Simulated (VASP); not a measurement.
Here is a VASP 6.6.1 calculation.

INCAR

```
SYSTEM = CoSi2
  PREC = Accurate
  ENCUT = 520
  EDIFF = 1E-7
  ISMEAR = 0
  SIGMA = 0.15
  LREAL = .False.
  LASPH = .True.
  NELM = 100
  ALGO = Normal
  ISIF = 2
  LWAVE = .False.
  LCHARG = .False.
  GGA = PE
  NBANDS = 16
```

Contents of KPOINTS:

```
regular mesh
0
Gamma
  14 14 14
  0 0 0
```

The input POSCAR:

```
CoSi2
1.0
    0.0000000000      2.6066888915      2.6066888915
    2.6066888915      0.0000000000      2.6066888915
    2.6066888915      2.6066888915      0.0000000000
Co Si
1 2
Direct
    0.0000000000      0.0000000000      0.0000000000
    0.2500000000      0.2500000000      0.2500000000
    0.7500000000      0.7500000000      0.7500000000
```

Potentials or basis: VASP PAW PBE potentials, release 64 (Co, Si).

The run is started by

```bash
$ cat potpaw_PBE.64/Co/POTCAR potpaw_PBE.64/Si/POTCAR > POTCAR
$ mpirun -np 1 vasp_std > vasp.out
```

Predict the band gap on the k mesh.

zero (an odd number of electrons rules out a gap without spin polarisation).

What does it give for the pressure?

17.8 GPa.

Caveat: the cell stands under pressure; the run has no spin polarisation. Spin polarisation is off, so any magnetic state and its effect on volume and gap are missing.

The PBE single point behind this (3 atoms in its input) took 26 s on one MPI rank of Intel Xeon 6975P-C (Granite Rapids). The host was shared, so the time is rough.
